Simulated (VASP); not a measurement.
# Hf8HO16 (a cell with a defect) in VASP: further runs, part 2 of 2

VASP 6.6.1. The steps go on from the part before.

### Step 5. Single point, PBE

INCAR reads:

```
ALGO = Normal
EDIFF = 1E-6
ENCUT = 520
GGA = PE
GGA_COMPAT = False
ISIF = 2
ISMEAR = -1
LASPH = True
LCHARG = False
LREAL = False
LWAVE = False
NBANDS = 106
NELECT = 178.0
NELM = 120
PREC = Accurate
SIGMA = 0.01
```

KPOINTS reads:

```
Automatic mesh
0
Gamma
  2 2 2
  0.5 0.5 0.5
```

POSCAR reads:

```
Hf8HO16
1.0
   -3.6047748000      3.6047748000      5.2647067900
    3.6047748000     -3.6047748000      5.2647067900
    3.6047748000      3.6047748000     -5.2647067900
Hf O H
8 16 1
Direct
    0.0277903200      0.0546340800      0.5445515300
   -0.0013150400      0.5039850300      0.0133538200
    0.5080258800     -0.0040994200      0.0398821100
    0.4897279700      0.5298189900      0.4932544500
   -0.0214726400      0.0104118700      0.0369615900
    0.0362461100      0.5333092000      0.5380419000
    0.5395958900      0.0416622800      0.5419707800
    0.5012471700      0.5235868400      0.0433674600
    0.1157889500      0.4124003800      0.7810727700
    0.0162760200      0.8386143200      0.2058077300
    0.5318665400      0.3340252500      0.1964837700
    0.6024432300      0.9019616500      0.7788296500
    0.3716340400      0.1925115500      0.6999446500
    0.3912078200      0.6976129200      0.2904566800
    0.8593914200      0.1673822900      0.2849072500
    0.8637970000      0.6857121900      0.6960860200
    0.1747808800      0.3481024900      0.3472115200
    0.1707718600      0.8717831500      0.6823837000
    0.6689865700      0.3738484000      0.6704819600
    0.6803064700      0.8899474500      0.3007657800
    0.3152396900      0.0081523200      0.1773498800
    0.4055169800      0.6394921800      0.8085296300
    0.8917187100      0.1291301100      0.7962285500
    0.8266621700      0.5087992600      0.1791884700
    0.2183169200      0.3778639200      0.1165385100
```

Potentials or basis: VASP PAW PBE potentials, release 64 (Hf_pv, O, H).

Command:

```
> cat potpaw_PBE.64/Hf_pv/POTCAR potpaw_PBE.64/O/POTCAR potpaw_PBE.64/H/POTCAR > POTCAR
> mpirun -np 1 vasp_std > vasp.out
```

OUTCAR:

```text
EDIFF = 1E-6
   ENCUT = 520
   GGA = PE
   ISIF = 2
   ISMEAR = -1
   LASPH = True
   LREAL = False
   NELECT = 178.0
   NELM = 120
   PREC = Accurate

 ion  position               nearest neighbor table
   1  0.028  0.055  0.545-  18 2.03  20 2.10  10 2.10   9 2.14  13 2.16  15 2.23  23 2.35   5 3.38
                             2 3.42   8 3.45   3 3.51   6 3.54   7 3.57   3 3.75   7 3.76   6 3.79
   2  0.999  0.504  0.013-  25 1.84  10 2.07   9 2.09  19 2.11  24 2.15  23 2.24  14 2.38  17 2.91
                             7 3.37   4 3.41   1 3.42   8 3.58   6 3.60   5 3.63   5 3.72   6 3.74
   3  0.508  0.996  0.040-  11 2.09  21 2.09  22 2.12  15 2.13  12 2.14  18 2.19  20 2.20   7 3.40
                             6 3.43   5 3.46   8 3.48   1 3.51   4 3.62   4 3.66   1 3.75   8 3.85
   4  0.490  0.530  0.493-  25 2.03  11 2.08  19 2.10  17 2.10  14 2.23  12 2.23  16 2.30  22 2.43
                             8 3.32   2 3.41   6 3.50   5 3.56   7 3.59   3 3.62   3 3.66   7 3.76
   5  0.979  0.010  0.037-  17 2.10  10 2.10  16 2.11  21 2.13  23 2.16  15 2.19  12 2.24   1 3.38
                             3 3.46   7 3.51   6 3.51   4 3.56   2 3.63   2 3.72   6 3.75   7 3.76
   6  0.036  0.533  0.538-  17 2.06  16 2.07  18 2.15  24 2.16   9 2.20  22 2.21  15 2.22   3 3.43
                             4 3.50   5 3.51   1 3.54   8 3.54   2 3.60   8 3.69   2 3.74   5 3.75
   7  0.540  0.042  0.542-  13 2.03  14 2.06  23 2.11  19 2.14  21 2.17  20 2.28  12 2.29   2 3.37
                             3 3.40   5 3.51   8 3.54   1 3.57   4 3.59   8 3.70   1 3.76   5 3.76
   8  0.501  0.524  0.043-  24 2.08  22 2.10  13 2.12  11 2.14  14 2.15  20 2.22   9 2.29   4 3.32
                             1 3.45   3 3.48   7 3.54   6 3.54   2 3.58   6 3.69   7 3.70   2 3.76
   9  0.116  0.412  0.781-   2 2.09   1 2.14   6 2.20   8 2.29
  10  0.016  0.839  0.206-   2 2.07   1 2.10   5 2.10
  11  0.532  0.334  0.196-   4 2.08   3 2.09   8 2.14
  12  0.602  0.902  0.779-   3 2.14   4 2.23   5 2.24   7 2.29
  13  0.372  0.193  0.700-   7 2.03   8 2.12   1 2.16
  14  0.391  0.698  0.290-   7 2.06   8 2.15   4 2.23   2 2.38
  15  0.859  0.167  0.285-   3 2.13   5 2.19   6 2.22   1 2.23
  16  0.864  0.686  0.696-   6 2.07   5 2.11   4 2.30
  17  0.175  0.348  0.347-   6 2.06   5 2.10   4 2.10   2 2.91
  18  0.171  0.872  0.682-   1 2.03   6 2.15   3 2.19
  19  0.669  0.374  0.670-   4 2.10   2 2.11   7 2.14
  20  0.680  0.890  0.301-   1 2.10   3 2.20   8 2.22   7 2.28
  21  0.315  0.008  0.177-   3 2.09   5 2.13   7 2.17
  22  0.406  0.639  0.809-   8 2.10   3 2.12   6 2.21   4 2.43
[... 200 lines left out ...]
 NGX is ok and might be reduce to    54
   NGX = 27   NGY = 27   NGZ = 27

 number of electron     178.0000002 magnetization

 Free energy of the ion-electron system (eV)
  ---------------------------------------------------
  ext. energy  EPLUGINS =         0.00000000
  ---------------------------------------------------
  free energy    TOTEN  =      -237.48827958 eV

  energy without entropy =     -237.48827958  energy(sigma->0) =     -237.48827958

 E-fermi :   5.1445     XC(G=0): -11.6707

 val. band max:        4.8388758522   @ k =  -0.2500  -0.2500   0.2500
 cond. band min:       7.4337829105   @ k =  -0.2500   0.2500  -0.2500
 fundamental gap:      2.5949070583
 Fermi energy:         5.1445274855

 k-point     1 :       0.2500    0.2500    0.2500
  band No.  band energies     occupation
      1     -26.2979      2.00000
      2     -26.2835      2.00000
      3     -26.2194      2.00000
      4     -26.2107      2.00000
      5     -26.1798      2.00000
      6     -26.1440      2.00000
[... 405 lines left out ...]
    100       9.0639      0.00000
    101       9.1324      0.00000
 [bands above 101 left out]

------------------------ aborting loop because EDIFF is reached ----------------------------------------

  FORCE on cell =-STRESS in cart. coord.  units (eV):
  Direction    XX          YY          ZZ          XY          YZ          ZX
  --------------------------------------------------------------------------------------
  -------------------------------------------------------------------------------------
  Total       11.1812781      4.5729567     19.0519098      1.8615115     -1.3933643     -0.8088365
  in kB       65.4653622     26.7742438    111.5471922     10.8989800     -8.1580210     -4.7356638
  external PRESSURE =      67.9289327 kB  Pullay stress =       0.0000000 kB

 VOLUME and BASIS-vectors are now :
 -----------------------------------------------------------------------------
  energy-cutoff  :      520.00
  volume of cell :      273.65
      direct lattice vectors                 reciprocal lattice vectors
    -3.604774800  3.604774800  5.264706790     0.000000000  0.138704920  0.094972051
     3.604774800 -3.604774800  5.264706790     0.138704920  0.000000000  0.094972051
     3.604774800  3.604774800 -5.264706790     0.138704920  0.138704920  0.000000000

 POSITION                                       TOTAL-FORCE (eV/Angst)
 -----------------------------------------------------------------------------------
      2.05975      1.86622     -2.43296         0.134577     -0.015328      0.030299
     -1.73514      1.83142      7.84081         0.036034      0.068711      0.129697
      1.90244     -1.61491      7.70776         0.091909      0.179357      0.061325
      1.92259      1.63355      2.77078         0.144671     -0.125285      0.073453
     -3.35660      3.62308      5.01188         0.255881      0.046974     -0.076417
      3.73132      0.14772      0.16591         0.031795      0.128761     -0.106295
[... 17 lines left out ...]
     -0.49989      1.79176      6.08744        -0.026705      0.107072     -0.017900
      0.99523     -0.15504      2.52518        -0.072340     -0.049728      0.028822
 -----------------------------------------------------------------------------------
    total drift:                                0.000141      0.000005     -0.000076

  FREE ENERGIE OF THE ION-ELECTRON SYSTEM (eV)
  ---------------------------------------------------
  free  energy   TOTEN  =      -237.4882795793 eV

  energy  without entropy=     -237.4882795793  energy(sigma->0) =     -237.48827958
```

OSZICAR:

```text
N       E                     dE             d eps       ncg     rms          rms(c)
DAV:   1     0.121376038377E+04    0.12138E+04   -0.10105E+05   848   0.168E+03
DAV:   2    -0.196308223476E+03   -0.14101E+04   -0.13651E+04  1048   0.436E+02
DAV:   3    -0.281560617913E+03   -0.85252E+02   -0.84813E+02   984   0.976E+01
DAV:   4    -0.283052934897E+03   -0.14923E+01   -0.14877E+01   992   0.138E+01
DAV:   5    -0.283088347909E+03   -0.35413E-01   -0.35351E-01   976   0.189E+00    0.147E+02
DAV:   6    -0.238169464861E+03    0.44919E+02   -0.24633E+02   966   0.451E+01    0.126E+02
DAV:   7    -0.237577880916E+03    0.59158E+00   -0.13879E+01   992   0.131E+01    0.758E+01
DAV:   8    -0.237594181464E+03   -0.16301E-01   -0.16219E+00   992   0.463E+00    0.160E+01
DAV:   9    -0.237490023807E+03    0.10416E+00   -0.45502E-01   928   0.238E+00    0.527E+00
DAV:  10    -0.237487860942E+03    0.21629E-02   -0.30136E-02  1016   0.590E-01    0.191E+00
DAV:  11    -0.237487952275E+03   -0.91333E-04   -0.74941E-03   960   0.367E-01    0.788E-01
DAV:  12    -0.237488233472E+03   -0.28120E-03   -0.20202E-03  1136   0.178E-01    0.242E-01
DAV:  13    -0.237488240296E+03   -0.68236E-05   -0.40053E-04   952   0.701E-02    0.106E-01
DAV:  14    -0.237488267517E+03   -0.27222E-04   -0.34062E-05   992   0.226E-02    0.340E-02
DAV:  15    -0.237488279519E+03   -0.12002E-04   -0.14802E-05   840   0.145E-02    0.263E-02
DAV:  16    -0.237488279579E+03   -0.60223E-07   -0.11219E-06   640   0.505E-03
   1 F= -.23748828E+03 E0= -.23748828E+03  d E =-.938777E-14
```

Run time: 4.6 min. Hardware: 1 thread of Oxide Virtual Turin-like, shared host; peak memory 0.44 GiB.

Results:

```
Free energy   : -237.4883 eV
Largest force : 0.347 eV/Å
```

Forces in eV/Å, atoms in the order of the input:
```
Hf   0.135 -0.015  0.030
Hf   0.036  0.069  0.130
Hf   0.092  0.179  0.061
Hf   0.145 -0.125  0.073
Hf   0.256  0.047 -0.076
Hf   0.032  0.129 -0.106
Hf   0.047  0.075 -0.116
Hf   0.071  0.018 -0.018
O   -0.193 -0.052 -0.047
O    0.071 -0.039 -0.057
O    0.115 -0.091 -0.007
O   -0.134  0.076  0.009
O    0.051 -0.088  0.091
O   -0.128  0.053 -0.048
O   -0.193 -0.107  0.005
O    0.051 -0.098  0.018
O    0.001  0.058  0.343
O   -0.090  0.062  0.027
O   -0.178  0.072 -0.112
O   -0.007 -0.149  0.038
O   -0.133  0.126 -0.006
O    0.043 -0.088 -0.215
O    0.011 -0.166 -0.029
O   -0.027  0.107 -0.018
H   -0.072 -0.050  0.029
```

Caveat: the cell carries a net charge on a neutralising background, which shifts energy and pressure; the cell is charged against a uniform background, so pressure and absolute levels hang on convention; spin-orbit coupling is left out, which moves the levels of the heavy elements.

### Step 6. Single point, PBE

INCAR reads:

```
PREC = Accurate
ENCUT = 520
EDIFF = 1E-6
ISMEAR = -1
SIGMA = 0.01
LREAL = False
LASPH = True
NELM = 120
ALGO = Normal
ISIF = 2
LWAVE = False
LCHARG = True
GGA = PE
LELF = True
LVHAR = True
NELECT = 178.0
NBANDS = 106
GGA_COMPAT = False
```

KPOINTS is that of step 5.

POSCAR reads:

```
Hf8HO16
1.0
   -3.6047748000      3.6047748000      5.2647067900
    3.6047748000     -3.6047748000      5.2647067900
    3.6047748000      3.6047748000     -5.2647067900
Hf O H
8 16 1
Direct
    0.0233818800      0.0581042200      0.5407176400
    0.0156211900      0.5048390600      0.0543470600
    0.5091714400      0.0071765700      0.0468581600
    0.5188510300      0.5495520100      0.5351665400
   -0.0057947800      0.0005539100      0.0208114700
    0.0414296100      0.5402487400      0.5168963400
    0.5399567900      0.0376306400      0.5437816900
    0.4844094100      0.5170499200      0.0335337300
    0.1176161900      0.4097287700      0.7984309200
   -0.0039954100      0.8271294300      0.1784764500
    0.5026110400      0.3277446300      0.1856865100
    0.6115144900      0.9088058600      0.7917764300
    0.3598627500      0.1822701300      0.6855369900
    0.3907829800      0.6794978000      0.2900127300
    0.8832321000      0.1850814800      0.2947553900
    0.8562822800      0.6758349100      0.6680163400
    0.1744536200      0.3457875700      0.2698244900
    0.1651854000      0.9174087700      0.7451693700
    0.6699139400      0.3772372800      0.6853266000
    0.6757172000      0.8879779500      0.2893727800
    0.3257361100      0.0001235500      0.1924856300
    0.3940730200      0.6269959300      0.7849487600
    0.8848041900      0.1316475000      0.7884932800
    0.8025214700      0.4963087600      0.1656775600
    0.1774468800      0.6853935000      0.4310975900
```

Potentials or basis: VASP PAW PBE potentials, release 64 (Hf_pv, O, H).

Command:

```
> cat potpaw_PBE.64/Hf_pv/POTCAR potpaw_PBE.64/O/POTCAR potpaw_PBE.64/H/POTCAR > POTCAR
> mpirun -np 1 vasp_std > vasp.out
```

Wall time 5.4 min (1 thread of Oxide Virtual Turin-like, shared host); peak memory 0.44 GiB.

It converged, with:

- Free energy: -239.2603 eV
- Largest force: 0.240 eV/Å

Forces in eV/Å, atoms in the order of the input:
```
Hf   0.146 -0.043 -0.090
Hf   0.057  0.139 -0.026
Hf   0.014  0.143  0.083
Hf   0.025 -0.060 -0.006
Hf   0.113  0.084  0.194
Hf   0.065 -0.034  0.009
Hf   0.014  0.029  0.040
Hf   0.041 -0.020  0.055
O   -0.149  0.077 -0.050
O    0.083 -0.059 -0.025
O    0.084 -0.025 -0.082
O   -0.125  0.022 -0.027
O    0.055 -0.066  0.051
O   -0.152  0.053  0.005
O   -0.084 -0.039  0.047
O    0.068 -0.107 -0.060
O   -0.079 -0.141  0.101
O   -0.017  0.091  0.142
O   -0.029  0.047  0.056
O   -0.027 -0.167 -0.059
O   -0.027  0.108 -0.212
O    0.037 -0.151 -0.044
O   -0.058 -0.078 -0.014
O   -0.063  0.170 -0.038
H    0.010  0.025 -0.050
```

Levels at points of the mesh, in eV from the Fermi level:
```
           k point  band 86  band 87  band 88  band 89  band 90  band 91  band 92  band 93
(0.25, 0.25, 0.25)    -1.35    -1.30    -1.21    -0.25     3.48     3.58     3.73     3.91
```

Caveat: the cell carries a net charge on a neutralising background, which shifts energy and pressure; the cell is charged against a uniform background, so pressure and absolute levels hang on convention; spin-orbit coupling is left out, which moves the levels of the heavy elements.
